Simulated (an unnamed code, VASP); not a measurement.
## One calculation of C, two programs

```xyz
4
Lattice="2.4559 0.0460 0.0000 -1.1881 2.1038 0.0000 0.0000 0.0000 7.0498" Properties=species:S:1:pos:R:3 pbc="T T T"
C     0.0000    0.0000    0.0176
C     0.0000    0.0000    3.5425
C     0.0266    1.4179    0.0176
C     1.2412    0.7320    3.5425
```

Change from the starting cell: strain +0.0375 x Voigt [0, 0, 0, 0, 0, 1], atoms carried along.

Alike in both runs: task single point; functional r2SCAN; k mesh 24 × 24 × 8; occupations gaussian, width 0.15 eV; no spin polarisation.

|  | VASP | unnamed code |
| --- | --- | --- |
| version | VASP 6.6.1 | unnamed code |
| potentials or method | VASP PAW PBE potentials, release 64 (C) | scalar-relativistic, plane waves, PAW |
| plane-wave cutoff (eV) | 520 | 500 |
| valence electrons in the cell | 16 | 16 |

The unnamed code gave:

```
gap on the k mesh at the Fermi level (eV)                     : 0.22
least direct gap on the mesh (eV)                             : 0.22
pressure (GPa)                                                : 0.5
traceless stress, the component that is largest in VASP (GPa) : -16.95
rms of the force components (eV/Å)                            : 0.236
```

Problem. What did VASP give for the same quantities?

Solution. gap on the k mesh at the Fermi level (eV): 0.22; least direct gap on the mesh (eV): 0.22; pressure (GPa): 1.1; traceless stress, the component that is largest in VASP (GPa): -17.03; rms of the force components (eV/Å): 0.244.

VASP's potentials were made for PBE, not for r2SCAN. Atom by atom the forces differ by 0.008 eV/Å (rms over components).

Cost of the runs:

|  | VASP | unnamed code |
| --- | --- | --- |
| wall time | not given | 52 s |
| run on | 1 core | 1 thread |
| processor | virtual AMD Turin | Intel Xeon at 2.7 GHz |
| launch command | `mpirun -np 1 vasp_std > vasp.out` | `dft run input.yaml --threads 1 --pin off --max-ram 2560MiB --backend cpu --events-out ev --progress --plain --runs-dir out` |

Each time is that of a single run on a host shared with other jobs, which can slow it. A time includes anything else that the run computed. The unnamed code was a development build. These times show the scale of the cost.
